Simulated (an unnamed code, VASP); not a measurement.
NaH in VASP and in the unnamed code

POSCAR

```
NaH
1.0
    2.9358607575      0.0134396812      0.0134396812
    0.0134396812      2.9358607575      0.0134396812
    0.0134396812      0.0134396812      2.9358607575
Na H
1 1
Direct
    0.0000000000      0.0000000000      0.0000000000
    0.5000000000      0.5000000000      0.5000000000
```

INCAR.step1

```
PREC = Accurate ; ENCUT = 400
EDIFF = 1E-5 ; ISMEAR = 0
SIGMA = 0.01 ; LREAL = F
LASPH = T ; NELM = 120
ALGO = Normal ; ISIF = 2
LWAVE = T ; GGA = PE
NBANDS = 11 ; GGA_COMPAT = F
```

Contents of INCAR.step2:

```
PREC = Accurate ; ENCUT = 400
EDIFF = 1E-6 ; ISMEAR = 0
SIGMA = 0.01 ; LREAL = F
LASPH = T ; NELM = 120
ALGO = Normal ; ISIF = 2
LWAVE = F ; LCHARG = T
GGA = PE ; LHFCALC = T
HFSCREEN = 0.2079 ; PRECFOCK = Normal
LELF = T ; LVHAR = T
ISTART = 1 ; NBANDS = 11
GGA_COMPAT = F
```

The input KPOINTS:

```
regular mesh
0
Gamma
  6 6 6
```

Input for the unnamed code:

```yaml
crystal:
  lattice:
    - [2.9358607575, 0.0134396812, 0.0134396812]
    - [0.0134396812, 2.9358607575, 0.0134396812]
    - [0.0134396812, 0.0134396812, 2.9358607575]
  atoms:
    - { symbol: Na, position: [0.0, 0.0, 0.0] }
    - { symbol: H, position: [0.5, 0.5, 0.5] }
kpoints:
  mp_grid: { grid: [6, 6, 6] }
  band_path:
    path:
      - [0.0, 0.0, 0.0]
      - [0.0, 0.5, 0.0]
      - [0.5, 0.5, 0.0]
      - [0.5, 0.5, 0.5]
      - [0.0, 0.0, 0.5]
    npoints: 1
hamiltonian:
  xc: hse06
scf:
  occupations: { method: fixed }
  n_extra_bands: 4
output:
  forces: true
  stress: true
  eigenvalues: true
```

Change from the starting cell: epitaxial_111 strain -0.3%.

Alike in both runs: task single point; functional HSE06; k mesh 6 × 6 × 6; no spin polarisation.

```csv
,VASP,unnamed code
version,VASP 6.6.1,unnamed code
potentials or method,"VASP PAW PBE potentials, release 64 (Na_pv, H)","plane waves, PAW"
plane-wave cutoff (eV),400,420
occupations,"gaussian, width 0.01 eV",fixed
valence electrons in the cell,8,10
```

```csv
,VASP,unnamed code,unnamed code less VASP
gap on the k mesh at the Fermi level (eV),1.88,1.88,+0.007
pressure (GPa),-0.3,0.2,+0.50
"traceless stress, the component that is largest in VASP (GPa)",0.05,0.05,-0.001
```

VASP's potentials hold 8 valence electrons a cell and the unnamed code's 10, so a difference there can come from the potentials and not from the codes. The unnamed code's warnings: stress exchange threshold loose, stress scf threshold loose.

Time and hardware:

|  | VASP | unnamed code |
| --- | --- | --- |
| wall time | not given | 49 s |
| run on | 1 core | 4 threads |
| processor | Intel Xeon Platinum 8259CL (Skylake/Cascade Lake) | not recorded |
| launch command | `mpirun -np 1 vasp_std > vasp.out` | `dft run input.yaml --threads 4 --pin off --max-ram 3686MiB --backend cpu --events-out ev --progress --plain --runs-dir out` |

Each time is that of a single run on a shared host, so it is rough. A run may also have computed things that aren't shown. The unnamed code was a development build. These times show the scale of the cost.
